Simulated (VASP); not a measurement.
# AlN (P6_3mc) in VASP: further runs

The runs below take AlN through single point, relaxation of cell and atoms, with LDA.

Everything below comes from runs of VASP 6.6.1. Logs are shortened: lines on timing, memory, paths and dates and some standing lists are left out, and cuts for length are marked.

## 1. The cell of the first run

The structure is hexagonal, space group P6_3mc (No. 186). The conventional cell has a = 2.961 Å, b = 2.961 Å, c = 4.651 Å, α = 90.00°, β = 90.00°, γ = 120.00°. Within 2.4 Å of Al (site symmetry 3m) lie 4 N at 1.79 to 1.80 Å. Within 2.4 Å of N (site symmetry 3m) lie 4 Al at 1.79 to 1.80 Å.

## 2. Single point, LDA

Input file INCAR:

```
SYSTEM = AlN
PREC = Accurate
ENCUT = 600
EDIFF = 1E-6
ISMEAR = 0
SIGMA = 0.02
LREAL = .FALSE.
LASPH = .TRUE.
NELM = 120
ALGO = Normal
ISIF = 2
LWAVE = .FALSE.
LCHARG = .FALSE.
GGA = CA
NBANDS = 16
GGA_COMPAT = .FALSE.
```

Input file KPOINTS:

```
Automatic mesh
0
G
  15 15 8
  0 0 0
```

Input file POSCAR:

```
AlN
1.0
    2.9608313492      0.0000000000      0.0000000000
   -1.4804156746      2.5641551647      0.0000000000
    0.0000000000      0.0000000000      4.6514502681
Al N
2 2
Direct
    0.3333333333      0.6666666667     -0.0038513126
    0.6666666667      0.3333333333      0.4961486874
    0.3333333333      0.6666666667      0.3838513126
    0.6666666667      0.3333333333      0.8838513126
```

Potentials or basis: VASP PAW LDA potentials, release 64 (Al, N).

Started as:

```bash
$ cat potpaw_LDA.64/Al/POTCAR potpaw_LDA.64/N/POTCAR > POTCAR
$ mpirun -np 1 vasp_std > vasp.out
```

OUTCAR:

```text
SYSTEM = AlN
   PREC = Accurate
   ENCUT = 600
   EDIFF = 1E-6
   ISMEAR = 0
   LREAL = .FALSE.
   LASPH = .TRUE.
   NELM = 120
   ISIF = 2
   GGA = CA

 ion  position               nearest neighbor table
   1  0.333  0.667  0.996-   4 1.79   4 1.79   4 1.79   3 1.80   2 2.89   2 2.89   2 2.89   2 2.89
                             2 2.89   2 2.89
   2  0.667  0.333  0.496-   3 1.79   3 1.79   3 1.79   4 1.80   1 2.89   1 2.89   1 2.89   1 2.89
                             1 2.89   1 2.89
   3  0.333  0.667  0.384-   2 1.79   2 1.79   2 1.79   1 1.80
   4  0.667  0.333  0.884-   1 1.79   1 1.79   1 1.79   2 1.80

  LATTYP: Found a hexagonal cell.
 ALAT       =     2.9608313492
 C/A-ratio  =     1.5709946699

  Lattice vectors:

 A1 = (   2.9608313492,   0.0000000000,   0.0000000000)
 A2 = (  -1.4804156746,   2.5641551647,   0.0000000000)
 A3 = (   0.0000000000,   0.0000000000,   4.6514502681)

Analysis of symmetry for initial positions (statically):
=====================================================================
 Subroutine PRICEL returns:
 Original cell was already a primitive cell.

 Routine SETGRP: Setting up the symmetry group for a
 hexagonal supercell.

 Subroutine GETGRP returns: Found 12 space group operations
 (whereof  6 operations were pure point group operations)
 out of a pool of 24 trial point group operations.

The static configuration has the point symmetry C_3v.
 The point group associated with its full space group is C_6v.

Analysis of symmetry for dynamics (positions and initial velocities):
=====================================================================
 Subroutine PRICEL returns:
 Original cell was already a primitive cell.

 Routine SETGRP: Setting up the symmetry group for a
 hexagonal supercell.

 Subroutine GETGRP returns: Found 12 space group operations
 (whereof  6 operations were pure point group operations)
 out of a pool of 24 trial point group operations.

The dynamic configuration has the point symmetry C_3v.
 The point group associated with its full space group is C_6v.

 Subroutine INISYM returns: Found 12 space group operations
 (whereof  6 operations are pure point group operations),
 and found     1 'primitive' translations

----------------------------------------------------------------------------------------

                                     Primitive cell

  volume of cell :      35.3140

  direct lattice vectors                    reciprocal lattice vectors
     2.960831349  0.000000000  0.000000000     0.337742979  0.194996000  0.000000000
    -1.480415675  2.564155165  0.000000000     0.000000000  0.389992000  0.000000000
     0.000000000  0.000000000  4.651450268     0.000000000  0.000000000  0.214986712

  length of vectors
     2.960831349  2.960831349  4.651450268     0.389992000  0.389992000  0.214986712

  position of ions in fractional coordinates (direct lattice)
     0.333333333  0.666666667  0.996148687
     0.666666667  0.333333333  0.496148687
     0.333333333  0.666666667  0.383851313
     0.666666667  0.333333333  0.883851313

  ion indices of the primitive-cell ions
   primitive index   ion index
                 1           1
                 2           2
                 3           3
                 4           4

----------------------------------------------------------------------------------------

 KPOINTS: Automatic mesh

Automatic generation of k-mesh.
 Grid dimensions read from file:
 generate k-points for:   15   15    8

 Generating k-lattice:

  Cartesian coordinates                     Fractional coordinates (reciprocal lattice)
     0.022516199  0.012999733  0.000000000     0.066666667  0.000000000  0.000000000
     0.000000000  0.025999467  0.000000000     0.000000000  0.066666667  0.000000000
     0.000000000  0.000000000  0.026873339     0.000000000  0.000000000  0.125000000

  Length of vectors
     0.025999467  0.025999467  0.026873339

  Shift w.r.t. Gamma in fractional coordinates (k-lattice)
     0.000000000  0.000000000  0.000000000

 Subroutine IBZKPT returns following result:
 ===========================================

 Found    135 irreducible k-points:

 Following reciprocal coordinates:
            Coordinates               Weight
  0.000000  0.000000  0.000000      1.000000
  0.066667 -0.000000  0.000000      6.000000
  0.133333  0.000000  0.000000      6.000000
  0.200000 -0.000000  0.000000      6.000000
  0.266667  0.000000  0.000000      6.000000
  0.333333 -0.000000  0.000000      6.000000
[... 16 lines left out ...]
  0.333333  0.200000  0.000000     12.000000
  0.400000  0.200000  0.000000      6.000000
 [... further k-points ...]
   k-points           NKPTS =    135   k-points in BZ     NKDIM =    135   number of bands    NBANDS=     16
   number of dos      NEDOS =    301   number of ions     NIONS =      4
   total plane-waves  NPLWV =  23040
   dimension x,y,z NGX =    24 NGY =   24 NGZ =   40
   dimension x,y,z NGXF=    48 NGYF=   48 NGZF=   80
   ions per type =               2   2
   NGX,Y,Z   is equivalent  to a cutoff of  13.48, 13.48, 14.30 a.u.
   NGXF,Y,Z  is equivalent  to a cutoff of  26.95, 26.95, 28.59 a.u.
 SYSTEM =  AlN
   PREC   = accura    normal or accurate (medium, high low for compatibility)
   ISTART =      0    job   : 0-new  1-cont  2-samecut
   ICHARG =      2    charge: 1-file 2-atom 10-const
   ISPIN  =      1    spin polarized calculation?
   LNONCOLLINEAR =      F non collinear calculations
   LSORBIT =      F    spin-orbit coupling
   LASPH  =      T    aspherical Exc in radial PAW
   ENCUT  =  600.0 eV  44.10 Ry    6.64 a.u.   5.91  5.91  9.29*2*pi/ulx,y,z
   NELM   =    120;   NELMIN=  2; NELMDL= -5     # of ELM steps
   EDIFF  = 0.1E-05   stopping-criterion for ELM
   LREAL  =      F    real-space projection
   EDIFFG = 0.1E-04   stopping-criterion for IOM
   NSW    =      0    number of steps for IOM
   IBRION =     -1    ionic relax: 0-MD 1-quasi-New 2-CG
   NFREE  =      0    steps in history (QN), initial steepest desc. (CG)
   ISIF   =      2    stress and relaxation
   ISYM   =      2    0-nonsym 1-usesym 2-fastsym
   POTIM  = 0.5000    time-step for ionic-motion
   TEBEG  =    0.0;   TEEND  =   0.0 temperature during run
   PSTRESS=    0.0 pullay stress
   NELECT =      16.0000    total number of electrons
   NUPDOWN=      -1.0000    fix difference up-down
   EMIN   =  10.00;   EMAX   =-10.00  energy-range for DOS
   EFERMI =   0.00;   METHOD = LEGACY
   ISMEAR =     0;   SIGMA  =   0.02  broadening in eV -4-tet -1-fermi 0-gaus
   EFERMI_NEDOS =   21; number of points for ismear=-14 and -15
   IALGO  =     38    algorithm
   IMIX   =      4    mixing-type and parameters
     AMIX     =   0.40;   BMIX     =  1.00
     AMIX_MAG =   1.60;   BMIX_MAG =  1.00
  volume/ion in A,a.u.               =       8.83        59.58
  Fermi-wavevector in a.u.,A,eV,Ry     =   1.257379  2.376101 21.510821  1.581001
  Thomas-Fermi vector in A             =   2.391040
   LORBIT       =      0    0 simple, 1 ext, 2 COOP (PROOUT), +10 PAW based schemes
   GGA     = CA    functional components
   LHFCALC =     F    Hartree Fock is set to
   AEXX    =    0.0000 exact exchange contribution
   IVDW    =     0    specifies the selected vdW correction
   LEPSILON=     F    determine dielectric tensor
   LRPA    =     F    only Hartree local field effects (RPA)
 non-spin polarized calculation
 Gauss-broadening in eV      SIGMA  =   0.02
  energy-cutoff  :      600.00
  volume of cell :       35.31
 maximum number of plane-waves:      1195
 NGX is ok and might be reduce to    24

 number of electron      16.0000002 magnetization

 Free energy of the ion-electron system (eV)
  ---------------------------------------------------
  ext. energy  EPLUGINS =         0.00000000
  ---------------------------------------------------
  free energy    TOTEN  =       -32.18934818 eV

  energy without entropy =      -32.18934818  energy(sigma->0) =      -32.18934818

 E-fermi :   7.9462     XC(G=0): -11.9961

 val. band max:        7.8072457647   @ k =   0.0000   0.0000   0.0000
 cond. band min:      12.6957206575   @ k =   0.3333   0.3333   0.0000
 fundamental gap:      4.8884748928
 Fermi energy:         7.9461887121

 k-point     1 :       0.0000    0.0000    0.0000
  band No.  band energies     occupation
      1      -8.4869      2.00000
      2      -5.5922      2.00000
      3       0.8526      2.00000
      4       6.5558      2.00000
      5       6.5558      2.00000
      6       7.3047      2.00000
[... 8 lines left out ...]
     15      22.0717      0.00000
     16      22.4964      0.00000

 k-point     2 :       0.0667   -0.0000    0.0000
  band No.  band energies     occupation
      1      -8.4181      2.00000
      2      -5.5529      2.00000
      3       0.9281      2.00000
      4       6.2664      2.00000
      5       6.4653      2.00000
      6       7.0516      2.00000
[... 8 lines left out ...]
     15      22.1355      0.00000
     16      22.3415      0.00000

 k-point     3 :       0.1333    0.0000    0.0000
  band No.  band energies     occupation
      1      -8.2147      2.00000
      2      -5.4412      2.00000
      3       1.1525      2.00000
      4       5.5057      2.00000
      5       6.2413      2.00000
      6       6.4281      2.00000
[... 8 lines left out ...]
     15      21.6739      0.00000
     16      21.6927      0.00000

 k-point     4 :       0.2000   -0.0000    0.0000
  band No.  band energies     occupation
      1      -7.8867      2.00000
      2      -5.2778      2.00000
      3       1.5178      2.00000
      4       4.5055      2.00000
      5       5.6371      2.00000
      6       5.9616      2.00000
[... 8 lines left out ...]
     15      21.2211      0.00000
     16      21.5014      0.00000

 k-point     5 :       0.2667    0.0000    0.0000
  band No.  band energies     occupation
      1      -7.4530      2.00000
      2      -5.1012      2.00000
      3       2.0074      2.00000
      4       3.4770      2.00000
      5       4.8150      2.00000
      6       5.6842      2.00000
[... 8 lines left out ...]
     15      21.4754      0.00000
     16      22.2430      0.00000

 k-point     6 :       0.3333   -0.0000    0.0000
  band No.  band energies     occupation
      1      -6.9473      2.00000
      2      -4.9697      2.00000
      3       2.4680      2.00000
      4       2.7015      2.00000
      5       4.0608      2.00000
      6       5.4478      2.00000
[... 8 lines left out ...]
     15      21.5796      0.00000
     16      23.3511      0.00000
[... 267 lines left out ...]
 k-point    21 :       0.2000    0.2000    0.0000
  band No.  band energies     occupation
      1      -6.8325      2.00000
      2      -4.9281      2.00000
      3       2.7177      2.00000
      4       3.1282      2.00000
      5       3.4202      2.00000
      6       5.3176      2.00000
[... 8 lines left out ...]
     15      21.8953      0.00000
     16      23.6122      0.00000

 k-point    22 :       0.2667    0.2000    0.0000
  band No.  band energies     occupation
      1      -6.3513      2.00000
      2      -4.8922      2.00000
      3       2.4491      2.00000
      4       3.1473      2.00000
      5       3.4427      2.00000
      6       4.7805      2.00000
[... 8 lines left out ...]
     15      21.8341      0.00000
     16      23.9754      0.00000

 k-point    23 :       0.3333    0.2000    0.0000
  band No.  band energies     occupation
      1      -5.9068      2.00000
      2      -4.9635      2.00000
      3       1.9667      2.00000
      4       3.2854      2.00000
      5       3.9401      2.00000
      6       4.2785      2.00000
[... 8 lines left out ...]
     15      21.8112      0.00000
     16      24.0716      0.00000

 k-point    24 :       0.4000    0.2000    0.0000
  band No.  band energies     occupation
      1      -5.6813      2.00000
      2      -5.0523      2.00000
      3       1.7943      2.00000
      4       3.4256      2.00000
      5       3.8936      2.00000
      6       4.3540      2.00000
[... 8 lines left out ...]
     15      21.7676      0.00000
     16      24.1053      0.00000

 [... further k-points ...]
[... 5 lines left out ...]
  --------------------------------------------------------------------------------------
  -------------------------------------------------------------------------------------
  Total        9.1157041      9.1157041      9.0834277      0.0000000      0.0000000      0.0000000
  in kB      413.5751599    413.5751599    412.1107956      0.0000000      0.0000000      0.0000000
  external PRESSURE =     413.0870385 kB  Pullay stress =       0.0000000 kB

 VOLUME and BASIS-vectors are now :
 -----------------------------------------------------------------------------
  energy-cutoff  :      600.00
  volume of cell :       35.31
      direct lattice vectors                 reciprocal lattice vectors
     2.960831349  0.000000000  0.000000000     0.337742979  0.194996000  0.000000000
    -1.480415675  2.564155165  0.000000000     0.000000000  0.389992000  0.000000000
     0.000000000  0.000000000  4.651450268     0.000000000  0.000000000  0.214986712

 POSITION                                       TOTAL-FORCE (eV/Angst)
 -----------------------------------------------------------------------------------
     -0.00000      1.70944      4.63354         0.000000     -0.000000     -0.002782
      1.48042      0.85472      2.30781        -0.000000     -0.000000     -0.002782
     -0.00000      1.70944      1.78547        -0.000000     -0.000000      0.002782
      1.48042      0.85472      4.11119         0.000000      0.000000      0.002782
 -----------------------------------------------------------------------------------
    total drift:                               -0.000000      0.000000      0.000085

  FREE ENERGIE OF THE ION-ELECTRON SYSTEM (eV)
  ---------------------------------------------------
  free  energy   TOTEN  =       -32.1893481831 eV

  energy  without entropy=      -32.1893481831  energy(sigma->0) =      -32.18934818
```

It took 44 s on 1 thread of Intel Xeon 8481C, shared host; peak memory 0.19 GiB.

What came out:

- Free energy: -32.1893 eV
- Pressure: 41.3 GPa
- Band gap on the k mesh: 4.89 eV (least direct gap 5.63 eV)

Forces on the atoms (eV/Å):
```
Al   0.000  0.000 -0.003
Al   0.000  0.000 -0.003
N    0.000  0.000  0.003
N    0.000  0.000  0.003
```

Stress tensor (GPa, compression positive):
```
41.36  0.00  0.00
 0.00 41.36  0.00
 0.00  0.00 41.21
```

Levels at points of the mesh, in eV from the valence-band top:
| k point | band 6 | band 7 | band 8 | band 9 | band 10 | band 11 |
| --- | --- | --- | --- | --- | --- | --- |
| (0.00, 0.00, 0.00) | -0.50 | -0.50 | 0.00 | 5.63 | 7.73 | 11.79 |
| (0.00, 0.00, 0.50) | -0.89 | -0.89 | -0.89 | 7.72 | 7.72 | 11.48 |

Caveat: the cell stands under pressure.

## 3. Relaxation of cell and atoms, LDA, target pressure 20 GPa, at which the enthalpy is minimised

This run uses another cell than the first one, of 9.41 Å³/atom.

Input file INCAR:

```
  PREC = Accurate
  ENCUT = 600
  EDIFF = 1E-7
  ISMEAR = 0
  SIGMA = 0.02
  LREAL = False
  LASPH = True
  NELM = 120
  ALGO = Normal
  ISIF = 3
  LWAVE = False
  LCHARG = False
  GGA = CA
  IBRION = 2
  NSW = 100
  EDIFFG = -0.002
  PSTRESS = 200.0
  GGA_COMPAT = False
  NELMIN = 4
```

Input file KPOINTS:

```
regular mesh
0
Gamma
  9 9 6
```

Input file POSCAR:

```
AlN
1.0
    3.0133758501      0.0000000000      0.0000000000
   -1.5066879251      2.6096600374      0.0000000000
    0.0000000000      0.0000000000      4.7864967768
Al N
2 2
Direct
    0.3333333333      0.6666666667     -0.0021108802
    0.6666666667      0.3333333333      0.4978891198
    0.3333333333      0.6666666667      0.3821108802
    0.6666666667      0.3333333333      0.8821108802
```

Potentials or basis: VASP PAW LDA potentials, release 64 (Al, N).

Started as:

```bash
$ cat potpaw_LDA.64/Al/POTCAR potpaw_LDA.64/N/POTCAR > POTCAR
$ mpirun -np 1 vasp_std > vasp.out
```

Wall time 27 s (1 thread of Intel Xeon 8481C, shared host); peak memory 0.15 GiB.

The run converged. Its results:

* Free energy: -32.6522 eV
* Relaxed volume: 9.44 Å³/atom
* Relaxed cell: a = 3.017 Å, b = 3.017 Å, c = 4.791 Å, α = 90.00°, β = 90.00°, γ = 120.00°
* Space group after relaxing (to 0.1 Å): P6_3mc (No. 186)
* Energy change on relaxing (the run minimises the enthalpy): -3.8 meV/atom
* Ionic steps: 3
* Pressure after relaxing: 20.0 GPa
* Band gap on the k mesh: 4.91 eV (least direct gap 5.09 eV)

Step by step:
```
step  energy change (eV)  largest force (eV/Å)  pressure (GPa)  volume (Å³)
   1              0.0000                0.0014           20.91        37.64
   2             -0.0359                0.0027           18.71        37.93
   3             -0.0151                0.0002           20.00        37.76
```

Final structure:
```
Al N
1.0
     3.01660    0.00000    0.00000
    -1.50830    2.61245    0.00000
     0.00000    0.00000    4.79128
Al N
2 2
Direct
  0.33333 0.66667 0.99788
  0.66667 0.33333 0.49788
  0.33333 0.66667 0.38212
  0.66667 0.33333 0.88212
```

Levels at points of the mesh, in eV from the valence-band top:
| k point | band 6 | band 7 | band 8 | band 9 | band 10 | band 11 |
| --- | --- | --- | --- | --- | --- | --- |
| (0.00, 0.00, 0.00) | -0.34 | -0.34 | 0.00 | 5.09 | 7.30 | 11.31 |
| (0.00, 0.00, 0.50) | -0.70 | -0.70 | -0.70 | 7.23 | 7.23 | 10.95 |

Caveat: the cell is relaxed towards a set pressure, so the run minimises the enthalpy, not the energy. A k mesh can miss the band edges.
